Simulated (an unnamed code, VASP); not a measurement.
## Two plane-wave programs on Sn3W

```
Sn W
1.0
     4.46806    0.00000    0.00000
     0.00000    4.46806    0.00000
     0.00000    0.00000    4.46806
Sn W
3 1
Direct
  0.00000 0.50000 0.50000
  0.50000 0.00000 0.50000
  0.50000 0.50000 0.00000
  0.00000 0.00000 0.00000
```

Alike in both runs: functional PBE; k mesh 10 × 10 × 10; occupations gaussian, width 0.1 eV; no spin polarisation.

The unnamed code relaxed the structure, and its values are those at the end. VASP's run is a single point on that final structure, the one shown.

|  | VASP | unnamed code |
| --- | --- | --- |
| version | VASP 6.6.1 | unnamed code |
| potentials or method | VASP PAW PBE potentials, release 64 (Sn_d, W_sv) | scalar-relativistic, plane waves, PAW |
| plane-wave cutoff (eV) | 520 | 420 |
| valence electrons in the cell | 56 | 56 |

```tsv
	VASP	unnamed code	unnamed code less VASP
gap on the k mesh at the Fermi level (eV)	none	none	-
pressure (GPa)	0.0	0.0	+0.02
```

A gap of «none» marks a metal or a gap that the smearing closes. The functional is the same, so the differences come from potentials, cutoffs and numerics.

Neither program's run includes spin-orbit coupling.

Cost of the runs:

- unnamed code: 49 s of wall time on 1 thread of an Arm Neoverse V2, started by `dft run input.yaml --threads 1 --pin off --max-ram 2560MiB --backend cpu --events-out ev --progress --plain --runs-dir out`.

Each time is that of a single run on a shared host, so it is rough. The unnamed code's time covers its whole relaxation, of 5 steps. The unnamed code was a development build.
